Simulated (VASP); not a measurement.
# MgSi7O15 (a cell with a defect) in VASP: notebook, part 2 of 3

VASP 6.6.1. Earlier steps stand in the parts before.

### 4 Single point, LDA, collinear spin

Input file INCAR:

```
ALGO     = Normal         # electronic algorithm
EDIFF    = 1E-6           # SCF threshold, eV
ENCUT    = 520            # plane-wave cutoff, eV
GGA      = CA             # functional
GGA_COMPAT= False        
ISIF     = 2              # what is computed and relaxed
ISMEAR   = -1             # smearing method
ISPIN    = 2              # spin polarisation
LASPH    = True           # aspherical terms in the spheres
LCHARG   = False          # write CHGCAR
LORBIT   = 11             # projections on sites
LREAL    = False          # projectors in reciprocal space
LWAVE    = False          # write WAVECAR
MAGMOM   = 0 0 0 0.09 0 0 0 0 0 0 0 0.06 0 0 0.01 0 0.01 0 0 0.01 0.05 0 0.06 # initial moments
NBANDS   = 81             # bands
NELECT   = 121.0        
NELM     = 200            # most SCF steps
NUPDOWN  = 1.0            # fixed moment
PREC     = Accurate       # precision mode
SIGMA    = 0.01           # smearing width, eV
```

Input file KPOINTS:

```
Automatic mesh
0
Gamma
  1 1 1
  0.25 0.25 0.25
```

Input file POSCAR:

```
MgSi7O15
1.0
    0.0000000000      5.0813926894      7.0944098913
    5.0813926894      0.0000000000      7.0944098913
    5.0813926894      5.0813926894      0.0000000000
Si Mg O
7 1 15
Direct
    0.2455141532      0.2534236605      0.4516474139
    0.7358356467      0.7517457441      0.9552961389
    0.0511963573      0.6815457554      0.1407883081
    0.5906420167      0.1625659783      0.6022200224
    0.4144833037      0.8376948694      0.3599138407
    0.9439211068      0.3069635216      0.8916695071
    0.0084605874     -0.0020865779      0.2994906789
    0.5133316604      0.5127968556      0.7915430578
    0.1298081716      0.2141327160      0.6892748580
    0.5301262200      0.7806899986      0.1253502072
    0.9711398511      0.8561903781      0.2597509643
    0.4338476249      0.2509816465      0.4582565743
    0.8508983143      0.7836794036      1.0483744146
    0.2002320010      0.8544414302      0.4192180261
    0.7487285127      0.3209728179      0.9108900473
    0.0582064930      0.1407707463      0.0913296338
    0.5538445547      0.6660032479      0.5271185228
    0.3459934579      0.0719247989      0.3350541421
    0.8914906310      0.5297937724      0.8833144750
    0.2521390351      0.6247011655      0.9647051211
    0.7952836573      0.1527049955      0.4527598132
    0.0815514617      0.4783668290      0.3258328653
    0.6552329016      0.9347787556      0.7468739643
```

Potentials or basis: VASP PAW LDA potentials, release 64 (Si, Mg, O).

Started as:

```
$ cat potpaw_LDA.64/Si/POTCAR potpaw_LDA.64/Mg/POTCAR potpaw_LDA.64/O/POTCAR > POTCAR
$ mpirun -np 1 vasp_std > vasp.out
```

Wall time 12 min (1 thread of Intel Xeon (Emerald Rapids), shared host); peak memory 0.57 GiB.

It converged, with:

| Item | Value |
| --- | --- |
| Free energy | -187.9404 eV |
| Largest force | 0.462 eV/Å |
| Net moment | 1.00 μB per cell |
| Site moments | Si +0.00, +0.22, +0.01 (each value once); Mg +0.01; O +0.00, +0.06, -0.00, +0.01, +0.05 (each value once) μB |
| Valence electrons inside the program's atomic spheres | Si 1.65, 1.66, 1.62, 1.67 (each value once); Mg 0.46; O 5.21, 5.20, 5.18, 5.13, 5.15, 5.19 (each value once) |

Forces in eV/Å, atoms in the order of the input:
```
Si  -0.015 -0.018  0.007
Si  -0.016 -0.040  0.008
Si   0.097 -0.055 -0.080
Si  -0.326 -0.041 -0.033
Si  -0.041 -0.083 -0.015
Si  -0.038  0.090  0.092
Si   0.057  0.034  0.004
Mg   0.096  0.034  0.109
O    0.183 -0.173  0.181
O    0.183  0.231  0.290
O   -0.171  0.050  0.200
O    0.038  0.139 -0.297
O   -0.207  0.153 -0.152
O   -0.088 -0.271  0.364
O    0.032 -0.034  0.340
O    0.045 -0.221 -0.314
O    0.104 -0.253 -0.192
O    0.153  0.171 -0.223
O    0.125 -0.054 -0.253
O    0.094  0.055 -0.126
O   -0.325  0.002 -0.312
O   -0.124  0.135  0.279
O    0.143  0.150  0.125
```

Caveat: the k points lie up to 0.49 Å⁻¹ apart; the cell carries a net charge on a neutralising background, which shifts energy and pressure; the cell is charged against a uniform background, so pressure and absolute levels hang on convention; the total moment is fixed, so each spin has its own Fermi level and the state may be an excited one.

### 5 Single point, LDA, collinear spin

Input file INCAR:

```
SYSTEM = MgSi7O15
PREC = Accurate
ENCUT = 520
EDIFF = 1E-6
ISMEAR = -1
SIGMA = 0.01
LREAL = .False.
LASPH = .True.
NELM = 200
ALGO = Normal
ISIF = 2
LWAVE = .False.
LCHARG = .False.
ISPIN = 2
MAGMOM = 0 0 0 0 0 0 0 0 0.05 0.02 0 0.01 0.01 0.01 0.3 0.03 0.22 0.05 0.01 0.09 0 0.03 0
LORBIT = 11
NUPDOWN = 1.0
NBANDS = 81
NELECT = 119.0
GGA_COMPAT = .False.
```

KPOINTS is that of step 4.

Input file POSCAR:

```
MgSi7O15
1.0
    0.0000000000      5.0813926894      7.0944098913
    5.0813926894      0.0000000000      7.0944098913
    5.0813926894      5.0813926894      0.0000000000
Si Mg O
7 1 15
Direct
    0.2476153524      0.2427708395      0.4376487198
    0.7601998706      0.7326515241      0.9560044097
    0.0275075056      0.7016604882      0.1680745525
    0.6799715889      0.0352483114      0.5151422876
    0.4121399679      0.8380277541      0.3480556239
    0.9586712611      0.3070266838      0.8813267276
    0.0079009300     -0.0014130131      0.3121266851
    0.4702585125      0.6093703197      0.8312316716
    0.1344219488      0.2081930829      0.6795594587
    0.5619301579      0.7477798811      0.1338427445
    0.8971276815      0.8805910804      0.3281039846
    0.4673351254      0.1922756733      0.4324733107
    0.8581324135      0.7924467013      1.0402039387
    0.2162466357      0.8252260973      0.4055651104
    0.7397897662      0.3664380502      0.8796686497
    0.0460636140      0.1241797892      0.0856506267
    0.5261482057      0.7186823113      0.5417767778
    0.3067527013      0.0869830821      0.3107204781
    0.9356190504      0.5036024136      0.8971009704
    0.2205968454      0.7052359873      1.0303054414
    0.7951450676      0.1402869886      0.4759616735
    0.0883537328      0.4816853629      0.3269162523
    0.6679016665      0.8984835051      0.7446572625
```

Potentials or basis: VASP PAW LDA potentials, release 64 (Si, Mg, O).

Started as:

```
$ cat potpaw_LDA.64/Si/POTCAR potpaw_LDA.64/Mg/POTCAR potpaw_LDA.64/O/POTCAR > POTCAR
$ mpirun -np 1 vasp_std > vasp.out
```

OUTCAR:

```text
SYSTEM = MgSi7O15
   PREC = Accurate
   ENCUT = 520
   EDIFF = 1E-6
   ISMEAR = -1
   LREAL = .False.
   LASPH = .True.
   NELM = 200
   ISIF = 2
   ISPIN = 2
   LORBIT = 11
   NUPDOWN = 1.0
   NELECT = 119.0

 ion  position               nearest neighbor table
   1  0.248  0.243  0.438-  22 1.62   9 1.62  18 1.63  12 1.65   5 3.06   4 3.11   6 3.13
   2  0.760  0.733  0.956-  19 1.62  13 1.63  10 1.63  23 1.65   5 3.07   6 3.08   3 3.10
   3  0.028  0.702  0.168-  20 1.58  22 1.62  13 1.62  11 1.76   7 3.05   2 3.10   8 3.35
   4  0.680  0.035  0.515-  12 1.60  23 1.60  21 1.64  11 1.80   7 2.48   1 3.11
   5  0.412  0.838  0.348-  17 1.61  10 1.64  18 1.65  14 1.65   7 2.90   1 3.06   2 3.07   8 3.27

   6  0.959  0.307  0.881-  15 1.62   9 1.63  16 1.63  19 1.64   2 3.08   7 3.12   1 3.13   8 3.30

   7  0.008  0.999  0.312-  16 1.59  14 1.61  21 1.65  11 1.77   4 2.48   5 2.90   3 3.05   6 3.12

   8  0.470  0.609  0.831-  20 1.87  17 1.90  15 1.90   5 3.27   6 3.30   3 3.35
   9  0.134  0.208  0.680-   1 1.62   6 1.63
  10  0.562  0.748  0.134-   2 1.63   5 1.64
  11  0.897  0.881  0.328-   3 1.76   7 1.77   4 1.80
  12  0.467  0.192  0.432-   4 1.60   1 1.65
  13  0.858  0.792  0.040-   3 1.62   2 1.63
  14  0.216  0.825  0.406-   7 1.61   5 1.65
  15  0.740  0.366  0.880-   6 1.62   8 1.90
  16  0.046  0.124  0.086-   7 1.59   6 1.63
  17  0.526  0.719  0.542-   5 1.61   8 1.90
  18  0.307  0.087  0.311-   1 1.63   5 1.65
  19  0.936  0.504  0.897-   2 1.62   6 1.64
  20  0.221  0.705  0.030-   3 1.58   8 1.87
  21  0.795  0.140  0.476-   4 1.64   7 1.65
  22  0.088  0.482  0.327-   3 1.62   1 1.62
  23  0.668  0.898  0.745-   4 1.60   2 1.65

  LATTYP: Found a body centered tetragonal cell.
 ALAT       =     7.1861744571
 C/A-ratio  =     1.9744608021

  Lattice vectors:

 A1 = (  -5.0813926894,   0.0000000000,   7.0944098913)
 A2 = (   5.0813926894,   0.0000000000,   7.0944098913)
 A3 = (   0.0000000000,   5.0813926894,  -7.0944098913)

Analysis of symmetry for initial positions (statically):
=====================================================================
 Subroutine PRICEL returns:
 Original cell was already a primitive cell.

 Routine SETGRP: Setting up the symmetry group for a
 body centered tetragonal supercell.

 Subroutine GETGRP returns: Found  1 space group operations
 (whereof  1 operations were pure point group operations)
 out of a pool of 16 trial point group operations.

The static configuration has the point symmetry C_1 .

Analysis of symmetry for dynamics (positions and initial velocities):
=====================================================================
 Subroutine PRICEL returns:
 Original cell was already a primitive cell.

 Routine SETGRP: Setting up the symmetry group for a
 body centered tetragonal supercell.

 Subroutine GETGRP returns: Found  1 space group operations
 (whereof  1 operations were pure point group operations)
 out of a pool of 16 trial point group operations.

The dynamic configuration has the point symmetry C_1 .

Analysis of structural, dynamic, and magnetic symmetry:
=====================================================================
 Subroutine PRICEL returns:
 Original cell was already a primitive cell.

 Routine SETGRP: Setting up the symmetry group for a
 body centered tetragonal supercell.

 Subroutine GETGRP returns: Found  1 space group operations
 (whereof  1 operations were pure point group operations)
 out of a pool of 16 trial point group operations.

The overall configuration has the point symmetry C_1 .

 Subroutine INISYM returns: Found  1 space group operations
 (whereof  1 operations are pure point group operations),
[... 134 lines left out ...]
   IALGO  =     38    algorithm
   IMIX   =      4    mixing-type and parameters
     AMIX     =   0.40;   BMIX     =  1.00
     AMIX_MAG =   1.60;   BMIX_MAG =  1.00
  volume/ion in A,a.u.               =      15.93       107.49
  Fermi-wavevector in a.u.,A,eV,Ry     =   1.125347  2.126598 17.230506  1.266406
  Thomas-Fermi vector in A             =   2.262024
   LORBIT       =     11    0 simple, 1 ext, 2 COOP (PROOUT), +10 PAW based schemes
   GGA     = CA    functional components
   LHFCALC =     F    Hartree Fock is set to
   AEXX    =    0.0000 exact exchange contribution
   IVDW    =     0    specifies the selected vdW correction
   LEPSILON=     F    determine dielectric tensor
   LRPA    =     F    only Hartree local field effects (RPA)
 spin polarized calculation
  energy-cutoff  :      520.00
  volume of cell :      366.36
 maximum number of plane-waves:      9873
 NGX is ok and might be reduce to    70

 number of electron     118.9999997 magnetization       1.0000028

 Free energy of the ion-electron system (eV)
  ---------------------------------------------------
  ext. energy  EPLUGINS =         0.00000000
  ---------------------------------------------------
  free energy    TOTEN  =      -190.33559913 eV

  energy without entropy =     -190.33559719  energy(sigma->0) =     -190.33559816

 E-fermi :  -0.8543     XC(G=0):  -8.3862

 val. band max:       -0.9607141606   @ k =   0.2500   0.0000   0.0000
 cond. band min:      -0.7448782561   @ k =   0.0000   0.0000  -0.2500
 fundamental gap:      0.2158359046
 Fermi energy:        -0.8354676683

 spin component 1

 k-point     1 :       0.2500    0.2500    0.2500
  band No.  band energies     occupation
      1     -20.7033      1.00000
      2     -19.6566      1.00000
      3     -19.4287      1.00000
      4     -19.2452      1.00000
      5     -18.9745      1.00000
      6     -18.8796      1.00000
[... 285 lines left out ...]
     70       8.0321      0.00000
     71       8.0771      0.00000
 Fermi energy:        -0.8542883459

 spin component 2

 k-point     1 :       0.2500    0.2500    0.2500
  band No.  band energies     occupation
      1     -20.6981      1.00000
      2     -19.6254      1.00000
      3     -19.4013      1.00000
      4     -19.2079      1.00000
      5     -18.9449      1.00000
      6     -18.8484      1.00000
[... 285 lines left out ...]
     70       8.0537      0.00000
     71       8.1026      0.00000
 [bands above 71 left out]

------------------------ aborting loop because EDIFF is reached ----------------------------------------

  FORCE on cell =-STRESS in cart. coord.  units (eV):
  Direction    XX          YY          ZZ          XY          YZ          ZX
  --------------------------------------------------------------------------------------
  -------------------------------------------------------------------------------------
  Total      -21.1954289    -17.3233594    -14.0112088     -0.2419005      0.2967229      0.7377199
  in kB      -92.6917330    -75.7584199    -61.2737412     -1.0578778      1.2976270      3.2261924
  external PRESSURE =     -76.5746314 kB  Pullay stress =       0.0000000 kB

 VOLUME and BASIS-vectors are now :
 -----------------------------------------------------------------------------
  energy-cutoff  :      520.00
  volume of cell :      366.36
      direct lattice vectors                 reciprocal lattice vectors
     0.000000000  5.081392689  7.094409891    -0.098398221  0.098398221  0.070478025
     5.081392689  0.000000000  7.094409891     0.098398221 -0.098398221  0.070478025
     5.081392689  5.081392689  0.000000000     0.098398221  0.098398221 -0.070478025

 POSITION                                       TOTAL-FORCE (eV/Angst)
 -----------------------------------------------------------------------------------
      3.45748      3.48210      3.47900         0.003852      0.005999      0.014523
      8.58072      8.72071     10.59090        -0.020730     -0.043227     -0.032424
      4.41947      0.99383      5.17302         0.131731     -0.043878     -0.052827
      2.79675      6.07284      5.07406         0.038519     -0.012248     -0.000448
      6.02696      3.86285      8.86920        -0.058633     -0.058162     -0.039009
      6.03849      9.34975      8.97938        -0.000458     -0.040071     -0.053798
[... 15 lines left out ...]
      4.10882      2.11015      4.04409        -0.117187      0.089454      0.209294
      8.34944      7.17777     11.11258        -0.132735      0.133469      0.158237
 -----------------------------------------------------------------------------------
    total drift:                               -0.000413     -0.000792      0.000558

  FREE ENERGIE OF THE ION-ELECTRON SYSTEM (eV)
  ---------------------------------------------------
  free  energy   TOTEN  =      -190.3355991313 eV

  energy  without entropy=     -190.3355971909  energy(sigma->0) =     -190.33559816

 total charge

# of ion       s       p       d       tot
------------------------------------------
    1        0.637   0.977   0.000   1.615
    2        0.639   0.977   0.000   1.617
    3        0.647   0.979   0.000   1.626
    4        0.646   0.963   0.000   1.608
    5        0.652   0.985   0.000   1.637
    6        0.647   0.990   0.000   1.637
[... 15 lines left out ...]
   22        1.534   3.665   0.000   5.199
   23        1.533   3.662   0.000   5.195
--------------------------------------------------
tot         27.798  61.244   0.072  89.114

 magnetization (x)

# of ion       s       p       d       tot
------------------------------------------
    1       -0.000  -0.001   0.000  -0.001
    2       -0.000  -0.000   0.000  -0.000
    3       -0.001  -0.001   0.000  -0.002
    4       -0.000   0.000   0.000  -0.000
    5       -0.002  -0.002   0.000  -0.004
    6       -0.002  -0.004   0.000  -0.006
[... 15 lines left out ...]
   22        0.000   0.023   0.000   0.023
   23        0.000   0.001   0.000   0.001
--------------------------------------------------
tot          0.004   0.794  -0.001   0.797
```

Wall time 13 min (1 thread of Intel Xeon (Emerald Rapids), shared host); peak memory 0.58 GiB.

Results:

```yaml
Free_energy: -190.3356 eV
Largest_force: 0.690 eV/Å
Net_moment: 1.00 μB per cell
Site_moments: Si -0.00, -0.01 (each value once); Mg -0.01; O +0.05, +0.02, +0.00, +0.01, +0.29, +0.03, +0.23, +0.09 (each value once) μB
Valence_electrons_inside_the_program's_atomic_spheres: Si 1.61, 1.62, 1.63, 1.64 (each value once); Mg 0.40; O 5.19, 5.18, 5.15, 5.02, 5.20, 5.04, 5.17, 5.10, 5.14 (each value once)
```

Forces in eV/Å, atoms in the order of the input:
```
Si   0.004  0.006  0.015
Si  -0.021 -0.043 -0.032
Si   0.132 -0.044 -0.053
Si   0.039 -0.012  0.000
Si  -0.059 -0.058 -0.039
Si   0.000 -0.040 -0.054
Si  -0.017  0.053  0.004
Mg  -0.037  0.076  0.098
O    0.131 -0.135  0.193
O    0.231  0.119  0.293
O    0.019  0.032  0.194
O   -0.066  0.140 -0.323
O   -0.163  0.234 -0.207
O    0.049 -0.328  0.420
O    0.115  0.092  0.401
O    0.091 -0.133 -0.185
O    0.106 -0.268 -0.132
O    0.119  0.353 -0.157
O    0.144 -0.197 -0.274
O    0.037 -0.024 -0.199
O   -0.605 -0.047 -0.329
O   -0.117  0.089  0.209
O   -0.133  0.133  0.158
```

Caveat: the k points lie up to 0.49 Å⁻¹ apart; the cell carries a net charge on a neutralising background, which shifts energy and pressure; the cell is charged against a uniform background, so pressure and absolute levels hang on convention; the total moment is fixed, so each spin has its own Fermi level and the state may be an excited one.

[end of part 2 of 3]
